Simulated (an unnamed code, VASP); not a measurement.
# One calculation of Ru, two programs

```xyz
2
Lattice="2.7058 0.0000 0.0000 -1.3529 2.3433 0.0000 0.0000 0.0000 4.0678" Properties=species:S:1:pos:R:3 pbc="T T T"
Ru    0.0000    1.5622    1.0170
Ru    1.3529    0.7811    3.0509
```

Change from the starting cell: strain -0.0500 x Voigt [0, 0, 1, 0, 0, 0], atoms carried along.

Alike in both runs: task single point; functional LDA; k mesh 21 × 21 × 12; occupations gaussian, width 0.15 eV; no spin polarisation.

|  | VASP | unnamed code |
| --- | --- | --- |
| version | VASP 6.6.1 | unnamed code |
| potentials or method | VASP PAW LDA potentials, release 64 (Ru_sv) | scalar-relativistic, plane waves, PAW |
| plane-wave cutoff (eV) | 560 | 420 |
| valence electrons in the cell | 32 | 32 |

|  | VASP | unnamed code | unnamed code less VASP |
| --- | --- | --- | --- |
| gap on the k mesh at the Fermi level (eV) | none | none | - |
| pressure (GPa) | 8.0 | 7.4 | -0.61 |
| traceless stress, the component that is largest in VASP (GPa) | 17.00 | 16.98 | -0.023 |

LDA's correlation is that of Perdew and Zunger in VASP and of Perdew and Wang (1992) in the unnamed code. A gap of «none» marks a metal or a gap that the smearing closes.
